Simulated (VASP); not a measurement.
# MgAg2SnSe4 (I-4) in VASP: notebook, part 2 of 2

VASP 6.6.1.

## 3. Single point, PBE (29.04 Å³/atom)

This run uses another cell than the first one, of 29.04 Å³/atom.

Contents of INCAR:

```
ALGO     = Normal         # electronic algorithm
EDIFF    = 1E-6           # SCF threshold, eV
ENCUT    = 520            # plane-wave cutoff, eV
GGA      = PE             # functional
ISIF     = 2              # what is computed and relaxed
ISMEAR   = 0              # smearing method
LASPH    = T              # aspherical terms in the spheres
LCHARG   = F              # write CHGCAR
LREAL    = F              # projectors in reciprocal space
LWAVE    = F              # write WAVECAR
NBANDS   = 41             # bands
NELM     = 100            # most SCF steps
PREC     = Accurate       # precision mode
SIGMA    = 0.01           # smearing width, eV
```

Contents of KPOINTS:

```
k-points
0
Gamma
  6 6 6
```

Contents of POSCAR:

```
MgAg2SnSe4
1.0
   -3.1031326208      3.1031326208      6.0305573830
    3.1031326208     -3.1031326208      6.0305573830
    3.1031326208      3.1031326208     -6.0305573830
Ag Mg Sn Se
2 1 1 4
Direct
    0.0000000000      0.0000000000      0.0000000000
    0.7500000000      0.2500000000      0.5000000000
    0.2500000000      0.7500000000      0.5000000000
    0.5000000000      0.5000000000      0.0000000000
    0.1349149478      0.6219402154      1.0080662414
    0.3780597846      0.3861260260      0.5129747324
    0.6138739740      0.1268487064     -0.0080662414
    0.8731512936      0.8650850522      0.4870252676
```

Potentials or basis: VASP PAW PBE potentials, release 64 (Ag, Mg, Sn_d, Se).

Run with:

```sh
cat potpaw_PBE.64/Ag/POTCAR potpaw_PBE.64/Mg/POTCAR potpaw_PBE.64/Sn_d/POTCAR potpaw_PBE.64/Se/POTCAR > POTCAR
mpirun -np 1 vasp_std > vasp.out
```

OUTCAR:

```text
EDIFF = 1E-6
   ENCUT = 520
   GGA = PE
   ISIF = 2
   ISMEAR = 0
   LASPH = T
   LREAL = F
   NELM = 100
   PREC = Accurate

 ion  position               nearest neighbor table
   1  0.000  0.000  0.000-   5 2.71   7 2.71   6 2.71   8 2.71
   2  0.750  0.250  0.500-   6 2.69   5 2.69   8 2.69   7 2.69
   3  0.250  0.750  0.500-   5 2.63   8 2.63   7 2.63   6 2.63
   4  0.500  0.500  0.000-   5 2.62   6 2.62   7 2.62   8 2.62
   5  0.135  0.622  0.008-   4 2.62   3 2.63   2 2.69   1 2.71
   6  0.378  0.386  0.513-   4 2.62   3 2.63   2 2.69   1 2.71
   7  0.614  0.127  0.992-   4 2.62   3 2.63   2 2.69   1 2.71
   8  0.873  0.865  0.487-   4 2.62   3 2.63   2 2.69   1 2.71

  LATTYP: Found a body centered tetragonal cell.
 ALAT       =     6.2062652416
 C/A-ratio  =     1.9433772642

  Lattice vectors:

 A1 = (  -3.1031326208,   3.1031326208,   6.0305573830)
 A2 = (   3.1031326208,  -3.1031326208,   6.0305573830)
 A3 = (   3.1031326208,   3.1031326208,  -6.0305573830)

Analysis of symmetry for initial positions (statically):
=====================================================================
 Subroutine PRICEL returns:
 Original cell was already a primitive cell.

 Routine SETGRP: Setting up the symmetry group for a
 body centered tetragonal supercell.

 Subroutine GETGRP returns: Found  4 space group operations
 (whereof  4 operations were pure point group operations)
 out of a pool of 16 trial point group operations.

The static configuration has the point symmetry S_4 .

Analysis of symmetry for dynamics (positions and initial velocities):
=====================================================================
 Subroutine PRICEL returns:
 Original cell was already a primitive cell.

 Routine SETGRP: Setting up the symmetry group for a
 body centered tetragonal supercell.

 Subroutine GETGRP returns: Found  4 space group operations
 (whereof  4 operations were pure point group operations)
[... 138 lines left out ...]
   LORBIT       =      0    0 simple, 1 ext, 2 COOP (PROOUT), +10 PAW based schemes
   GGA     = PE    functional components
   LHFCALC =     F    Hartree Fock is set to
   AEXX    =    0.0000 exact exchange contribution
   IVDW    =     0    specifies the selected vdW correction
   LEPSILON=     F    determine dielectric tensor
   LRPA    =     F    only Hartree local field effects (RPA)
 non-spin polarized calculation
 Gauss-broadening in eV      SIGMA  =   0.01
  energy-cutoff  :      520.00
  volume of cell :      232.28
 maximum number of plane-waves:      6299
   NGX = 27   NGY = 27   NGZ = 27

 number of electron      61.9999999 magnetization

 Free energy of the ion-electron system (eV)
  ---------------------------------------------------
  ext. energy  EPLUGINS =         0.00000000
  ---------------------------------------------------
  free energy    TOTEN  =       -28.78536814 eV

  energy without entropy =      -28.78536814  energy(sigma->0) =      -28.78536814

 E-fermi :   2.4203     XC(G=0):  -8.5497

 val. band max:        2.3418140873   @ k =   0.0000   0.0000   0.0000
 cond. band min:       2.5312746136   @ k =   0.0000   0.0000   0.0000
 fundamental gap:      0.1894605263
 Fermi energy:         2.4203158143

 k-point     1 :       0.0000    0.0000    0.0000
  band No.  band energies     occupation
      1     -19.3272      2.00000
      2     -19.3241      2.00000
      3     -19.3241      2.00000
      4     -19.2790      2.00000
      5     -19.2731      2.00000
      6     -10.5782      2.00000
[... 1045 lines left out ...]
     40       8.0402      0.00000
     41       8.1674      0.00000

 [... further k-points ...]

------------------------ aborting loop because EDIFF is reached ----------------------------------------

  FORCE on cell =-STRESS in cart. coord.  units (eV):
  Direction    XX          YY          ZZ          XY          YZ          ZX
  --------------------------------------------------------------------------------------
  -------------------------------------------------------------------------------------
  Total       -1.8842576     -1.8842576     -1.8529459      0.0000003      0.0000000      0.0000000
  in kB      -12.9966896    -12.9966896    -12.7807168      0.0000019      0.0000000      0.0000000
  external PRESSURE =     -12.9246987 kB  Pullay stress =       0.0000000 kB

 VOLUME and BASIS-vectors are now :
 -----------------------------------------------------------------------------
  energy-cutoff  :      520.00
  volume of cell :      232.28
      direct lattice vectors                 reciprocal lattice vectors
    -3.103132621  3.103132621  6.030557383     0.000000000  0.161127500  0.082911076
     3.103132621 -3.103132621  6.030557383     0.161127500  0.000000000  0.082911076
     3.103132621  3.103132621 -6.030557383     0.161127500  0.161127500  0.000000000

 POSITION                                       TOTAL-FORCE (eV/Angst)
 -----------------------------------------------------------------------------------
      0.00000      0.00000      0.00000        -0.000000      0.000000     -0.000000
      0.00000      3.10313      3.01528         0.000000      0.000000     -0.000000
      3.10313      0.00000      3.01528         0.000000      0.000000     -0.000000
      0.00000      0.00000      6.03056         0.000000     -0.000000     -0.000000
      1.53633     -1.48627      4.51561        -0.040315      0.048175      0.032906
      1.61686      1.56680      1.51494         0.048175      0.040315     -0.032906
      1.56680      4.58941     -1.51494         0.040315     -0.048175      0.032906
      1.48627      1.53633      7.54550        -0.048175     -0.040315     -0.032906
 -----------------------------------------------------------------------------------
    total drift:                                0.000001      0.000001      0.000001

  FREE ENERGIE OF THE ION-ELECTRON SYSTEM (eV)
  ---------------------------------------------------
  free  energy   TOTEN  =       -28.7853681449 eV

  energy  without entropy=      -28.7853681449  energy(sigma->0) =      -28.78536814
```

It took 7.3 min on 1 thread of Intel Xeon Platinum 8488C (Sapphire Rapids), shared host; peak memory 0.67 GiB.

What came out:

| Item | Value |
| --- | --- |
| Free energy | -28.7854 eV |
| Pressure | -1.3 GPa |
| Largest force | 0.071 eV/Å |
| Band gap on the k mesh | 0.19 eV |

Forces on the atoms (eV/Å):
```
Ag   0.000  0.000  0.000
Ag   0.000  0.000  0.000
Mg   0.000  0.000  0.000
Sn   0.000  0.000  0.000
Se  -0.040  0.048  0.033
Se   0.048  0.040 -0.033
Se   0.040 -0.048  0.033
Se  -0.048 -0.040 -0.033
```

Caveat: semilocal functionals underestimate gaps, and a narrow one can read as zero; spin-orbit coupling is left out, which moves the levels of the heavy elements.
